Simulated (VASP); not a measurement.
# MoP in VASP: a series of runs

Runs on MoP. Level: PBEsol. Tasks: single point.

Program: VASP 6.6.1. These are calculated values, not measurements. Logs are shortened: lines on timing, memory, paths and dates and some standing lists are left out, and cuts for length are marked.

### Step 1. The cell of the first run

The cell holds a slab with vacuum, 6 atoms: a = 3.174 Å, b = 3.206 Å, c = 23.479 Å, α = 90.00°, β = 90.00°, γ = 90.00°.

### Step 2. Single point, PBEsol

The input, INCAR:

```
SYSTEM = MoP
PREC = Accurate ; ENCUT = 520
EDIFF = 1E-6 ; ISMEAR = 0
SIGMA = 0.1 ; LREAL = .FALSE.
LASPH = .TRUE. ; NELM = 100
ALGO = Normal ; ISIF = 2
LWAVE = .FALSE. ; LCHARG = .FALSE.
LDIPOL = .TRUE. ; IDIPOL = 3
DIPOL = 0.5 0.5 0.500 ; GGA = PS
NBANDS = 38
```

The input, KPOINTS:

```
Automatic mesh
0
G
  9 9 1
  0 0 0
```

The input, POSCAR:

```
MoP
1.0
    3.1741350969      0.0000000000      0.0000000000
    0.0000000000      3.2062346803      0.0000000000
    0.0000000000      0.0000000000     23.4789215952
Mo P
3 3
Direct
    0.0000000000      0.5000000000      0.3620268489
    0.0000000000      0.0000000000      0.4802895498
    0.0000000000      0.5000000000      0.5969874145
    0.5000000000      0.0000000000      0.4014477492
    0.5000000000      0.5000000000      0.5201219300
    0.5000000000      0.0000000000      0.6410532354
```

Potentials or basis: VASP PAW PBE potentials, release 64 (Mo_sv, P).

On the command line:

```bash
$ cat potpaw_PBE.64/Mo_sv/POTCAR potpaw_PBE.64/P/POTCAR > POTCAR
$ mpirun -np 1 vasp_std > vasp.out
```

OUTCAR:

```text
SYSTEM = MoP
   PREC = Accurate
   ENCUT = 520
   EDIFF = 1E-6
   ISMEAR = 0
   LREAL = .FALSE.
   LASPH = .TRUE.
   NELM = 100
   ISIF = 2
   GGA = PS

 ion  position               nearest neighbor table
   1  0.000  0.500  0.362-   4 2.44   4 2.44   4 2.44   4 2.44   2 3.21   2 3.21
   2  0.000  0.000  0.480-   4 2.44   4 2.44   5 2.44   5 2.44   5 2.44   5 2.44   3 3.17   3 3.17
                             1 3.21   1 3.21
   3  0.000  0.500  0.597-   5 2.40   5 2.40   6 2.48   6 2.48   6 2.48   6 2.48   2 3.17   2 3.17

   4  0.500  0.000  0.401-   2 2.44   2 2.44   1 2.44   1 2.44   1 2.44   1 2.44
   5  0.500  0.500  0.520-   3 2.40   3 2.40   2 2.44   2 2.44   2 2.44   2 2.44
   6  0.500  0.000  0.641-   3 2.48   3 2.48   3 2.48   3 2.48

  LATTYP: Found a simple orthorhombic cell.
 ALAT       =     3.1741350969
 B/A-ratio  =     1.0101128599
 C/A-ratio  =     7.3969509420

  Lattice vectors:

 A1 = (   3.1741350969,   0.0000000000,   0.0000000000)
 A2 = (   0.0000000000,   3.2062346803,   0.0000000000)
 A3 = (   0.0000000000,   0.0000000000,  23.4789215952)

Analysis of symmetry for initial positions (statically):
=====================================================================
 Subroutine PRICEL returns:
 Original cell was already a primitive cell.

 Routine SETGRP: Setting up the symmetry group for a
 simple orthorhombic supercell.

 Subroutine GETGRP returns: Found  4 space group operations
 (whereof  4 operations were pure point group operations)
 out of a pool of  8 trial point group operations.

The static configuration has the point symmetry C_2v.

Analysis of symmetry for dynamics (positions and initial velocities):
=====================================================================
 Subroutine PRICEL returns:
 Original cell was already a primitive cell.

 Routine SETGRP: Setting up the symmetry group for a
 simple orthorhombic supercell.

 Subroutine GETGRP returns: Found  4 space group operations
 (whereof  4 operations were pure point group operations)
 out of a pool of  8 trial point group operations.

The dynamic configuration has the point symmetry C_2v.

 Subroutine INISYM returns: Found  4 space group operations
 (whereof  4 operations are pure point group operations),
 and found     1 'primitive' translations

----------------------------------------------------------------------------------------

                                     Primitive cell

  volume of cell :     238.9455

  direct lattice vectors                    reciprocal lattice vectors
     3.174135097  0.000000000  0.000000000     0.315046452  0.000000000  0.000000000
     0.000000000  3.206234680  0.000000000     0.000000000  0.311892328  0.000000000
     0.000000000  0.000000000 23.478921595     0.000000000  0.000000000  0.042591394

  length of vectors
     3.174135097  3.206234680 23.478921595     0.315046452  0.311892328  0.042591394

  position of ions in fractional coordinates (direct lattice)
     0.000000000  0.500000000  0.362026849
     0.000000000  0.000000000  0.480289550
     0.000000000  0.500000000  0.596987414
     0.500000000  0.000000000  0.401447749
     0.500000000  0.500000000  0.520121930
     0.500000000  0.000000000  0.641053235

  ion indices of the primitive-cell ions
   primitive index   ion index
                 1           1
                 2           2
                 3           3
                 4           4
                 5           5
                 6           6

----------------------------------------------------------------------------------------

 KPOINTS: Automatic mesh

Automatic generation of k-mesh.
 Grid dimensions read from file:
 generate k-points for:    9    9    1

 Generating k-lattice:

  Cartesian coordinates                     Fractional coordinates (reciprocal lattice)
     0.035005161  0.000000000  0.000000000     0.111111111  0.000000000  0.000000000
     0.000000000  0.034654703  0.000000000     0.000000000  0.111111111  0.000000000
     0.000000000  0.000000000  0.042591394     0.000000000  0.000000000  1.000000000

  Length of vectors
     0.035005161  0.034654703  0.042591394

  Shift w.r.t. Gamma in fractional coordinates (k-lattice)
     0.000000000  0.000000000  0.000000000

 Subroutine IBZKPT returns following result:
 ===========================================

 Found     25 irreducible k-points:

 Following reciprocal coordinates:
            Coordinates               Weight
  0.000000  0.000000  0.000000      1.000000
  0.111111  0.000000  0.000000      2.000000
  0.222222  0.000000  0.000000      2.000000
  0.333333  0.000000  0.000000      2.000000
  0.444444  0.000000  0.000000      2.000000
  0.000000  0.111111  0.000000      2.000000
[... 16 lines left out ...]
  0.222222  0.444444  0.000000      4.000000
  0.333333  0.444444  0.000000      4.000000
   k-points           NKPTS =     25   k-points in BZ     NKDIM =     25   number of bands    NBANDS=     38
   number of dos      NEDOS =    301   number of ions     NIONS =      6
   total plane-waves  NPLWV = 103680
   dimension x,y,z NGX =    24 NGY =   24 NGZ =  180
   dimension x,y,z NGXF=    48 NGYF=   48 NGZF=  360
   ions per type =               3   3
   NGX,Y,Z   is equivalent  to a cutoff of  12.57, 12.44, 12.75 a.u.
   NGXF,Y,Z  is equivalent  to a cutoff of  25.14, 24.89, 25.49 a.u.
 SYSTEM =  MoP
   PREC   = accura    normal or accurate (medium, high low for compatibility)
   ISTART =      0    job   : 0-new  1-cont  2-samecut
   ICHARG =      2    charge: 1-file 2-atom 10-const
   ISPIN  =      1    spin polarized calculation?
   LNONCOLLINEAR =      F non collinear calculations
   LSORBIT =      F    spin-orbit coupling
   LASPH  =      T    aspherical Exc in radial PAW
   ENCUT  =  520.0 eV  38.22 Ry    6.18 a.u.   5.90  5.96 43.66*2*pi/ulx,y,z
   NELM   =    100;   NELMIN=  2; NELMDL= -5     # of ELM steps
   EDIFF  = 0.1E-05   stopping-criterion for ELM
   LREAL  =      F    real-space projection
   EDIFFG = 0.1E-04   stopping-criterion for IOM
   NSW    =      0    number of steps for IOM
   IBRION =     -1    ionic relax: 0-MD 1-quasi-New 2-CG
   NFREE  =      0    steps in history (QN), initial steepest desc. (CG)
   ISIF   =      2    stress and relaxation
   ISYM   =      2    0-nonsym 1-usesym 2-fastsym
   POTIM  = 0.5000    time-step for ionic-motion
   TEBEG  =    0.0;   TEEND  =   0.0 temperature during run
   PSTRESS=    0.0 pullay stress
   NELECT =      57.0000    total number of electrons
   NUPDOWN=      -1.0000    fix difference up-down
   EMIN   =  10.00;   EMAX   =-10.00  energy-range for DOS
   EFERMI =   0.00;   METHOD = LEGACY
   ISMEAR =     0;   SIGMA  =   0.10  broadening in eV -4-tet -1-fermi 0-gaus
   EFERMI_NEDOS =   21; number of points for ismear=-14 and -15
   IALGO  =     38    algorithm
   IMIX   =      4    mixing-type and parameters
     AMIX     =   0.40;   BMIX     =  1.00
     AMIX_MAG =   1.60;   BMIX_MAG =  1.00
  volume/ion in A,a.u.               =      39.82       268.75
  Fermi-wavevector in a.u.,A,eV,Ry     =   1.015314  1.918664 14.025722  1.030862
  Thomas-Fermi vector in A             =   2.148592
   LORBIT       =      0    0 simple, 1 ext, 2 COOP (PROOUT), +10 PAW based schemes
   GGA     = PS    functional components
   LHFCALC =     F    Hartree Fock is set to
   AEXX    =    0.0000 exact exchange contribution
   IVDW    =     0    specifies the selected vdW correction
   LEPSILON=     F    determine dielectric tensor
   LRPA    =     F    only Hartree local field effects (RPA)
 non-spin polarized calculation
 Gauss-broadening in eV      SIGMA  =   0.10
  energy-cutoff  :      520.00
  volume of cell :      238.95
 maximum number of plane-waves:      6496
 NGX is ok and might be reduce to    24

 dipolmoment           0.000000      0.000000     -0.060537 electrons x Angstroem

 number of electron      57.0000007 magnetization

 dipolmoment           0.000000      0.000000      0.048387 electrons x Angstroem

 Free energy of the ion-electron system (eV)
  ---------------------------------------------------
  ext. energy  EPLUGINS =         0.00000000
  ---------------------------------------------------
  free energy    TOTEN  =       -53.83327733 eV

  energy without entropy =      -53.81071439  energy(sigma->0) =      -53.82199586

 E-fermi :   1.0937     XC(G=0):  -5.3985

 val. band max:        1.0761763215   @ k =   0.1111   0.2222   0.0000
 cond. band min:       1.0954423126   @ k =   0.0000   0.4444   0.0000
 fundamental gap:      0.0192659911
 Fermi energy:         1.0937012672

 k-point     1 :       0.0000    0.0000    0.0000
  band No.  band energies     occupation
      1     -60.0178      2.00000
      2     -59.8921      2.00000
      3     -59.5870      2.00000
      4     -34.2708      2.00000
      5     -34.1459      2.00000
      6     -34.0623      2.00000
[... 30 lines left out ...]
     37       4.6285      0.00000
     38       4.7278      0.00000

 k-point     2 :       0.1111    0.0000    0.0000
  band No.  band energies     occupation
      1     -60.0153      2.00000
      2     -59.8897      2.00000
      3     -59.5847      2.00000
      4     -34.2655      2.00000
      5     -34.1817      2.00000
      6     -34.0588      2.00000
[... 30 lines left out ...]
     37       4.8574      0.00000
     38       5.0451      0.00000

 k-point     3 :       0.2222    0.0000    0.0000
  band No.  band energies     occupation
      1     -60.0089      2.00000
      2     -59.8835      2.00000
      3     -59.5788      2.00000
      4     -34.2718      2.00000
      5     -34.2516      2.00000
      6     -34.1289      2.00000
[... 30 lines left out ...]
     37       5.2178      0.00000
[... 781 lines left out ...]
 k-point    23 :       0.2222    0.4444    0.0000
  band No.  band energies     occupation
      1     -59.9910      2.00000
      2     -59.8679      2.00000
      3     -59.5621      2.00000
      4     -34.3083      2.00000
      5     -34.2377      2.00000
      6     -34.2071      2.00000
[... 30 lines left out ...]
     37       5.0727      0.00000
     38       5.1978      0.00000

 k-point    24 :       0.3333    0.4444    0.0000
  band No.  band energies     occupation
      1     -59.9840      2.00000
      2     -59.8610      2.00000
      3     -59.5556      2.00000
      4     -34.3320      2.00000
      5     -34.2918      2.00000
      6     -34.1956      2.00000
[... 30 lines left out ...]
     37       5.2636      0.00000
     38       5.6150      0.00000

 [... further k-points ...]

------------------------ aborting loop because EDIFF is reached ----------------------------------------

 vacuum level on the upper side and lower side of the slab       (xc-potential included)         0.248        -0.594

  FORCE on cell =-STRESS in cart. coord.  units (eV):
  Direction    XX          YY          ZZ          XY          YZ          ZX
  --------------------------------------------------------------------------------------
  -------------------------------------------------------------------------------------
  Total       -3.7527819     -4.7529200     -2.2062991      0.0000000      0.0000000      0.0000000
  in kB      -25.1631524    -31.8692781    -14.7936760      0.0000000      0.0000000      0.0000000
  external PRESSURE =     -23.9420355 kB  Pullay stress =       0.0000000 kB

 VOLUME and BASIS-vectors are now :
 -----------------------------------------------------------------------------
  energy-cutoff  :      520.00
  volume of cell :      238.95
      direct lattice vectors                 reciprocal lattice vectors
     3.174135097  0.000000000  0.000000000     0.315046452  0.000000000  0.000000000
     0.000000000  3.206234680  0.000000000     0.000000000  0.311892328  0.000000000
     0.000000000  0.000000000 23.478921595     0.000000000  0.000000000  0.042591394

 POSITION                                       TOTAL-FORCE (eV/Angst)
 -----------------------------------------------------------------------------------
      0.00000      1.60312      8.50000         0.000000      0.000000      1.986521
      0.00000      0.00000     11.27668         0.000000      0.000000     -0.317562
      0.00000      1.60312     14.01662         0.000000      0.000000      0.026824
      1.58707      0.00000      9.42556         0.000000      0.000000     -1.717100
      1.58707      1.60312     12.21190         0.000000      0.000000     -0.003513
      1.58707      0.00000     15.05124         0.000000      0.000000      0.024830
 -----------------------------------------------------------------------------------
    total drift:                                0.000000      0.000000      0.000279

  FREE ENERGIE OF THE ION-ELECTRON SYSTEM (eV)
  ---------------------------------------------------
  free  energy   TOTEN  =       -53.8332773267 eV

  energy  without entropy=      -53.8107143892  energy(sigma->0) =      -53.82199586

 vacuum level on the upper side and lower side of the slab         6.269         5.402
```

Wall time 9 min (1 thread of Intel Xeon Platinum 8259CL at 2.50GHz (Skylake/Cascade Lake), shared host); peak memory 0.41 GiB.

What came out:

| Quantity | Value |
| --- | --- |
| Free energy | -53.8333 eV |
| Largest force | 1.987 eV/Å |
| Band gap on the k mesh | zero (an odd number of electrons rules out a gap without spin polarisation) |

Forces in eV/Å, atoms in the order of the input:
```
Mo   0.000  0.000  1.987
Mo   0.000  0.000 -0.318
Mo   0.000  0.000  0.027
P    0.000  0.000 -1.717
P    0.000  0.000 -0.004
P    0.000  0.000  0.025
```

Caveat: the PAW data sets were made with another functional, which shifts forces and pressure a little; an odd number of electrons without spin polarisation forces a metal; a magnetic or distorted state may lie lower.

(Part 1 of 2 ends here.)
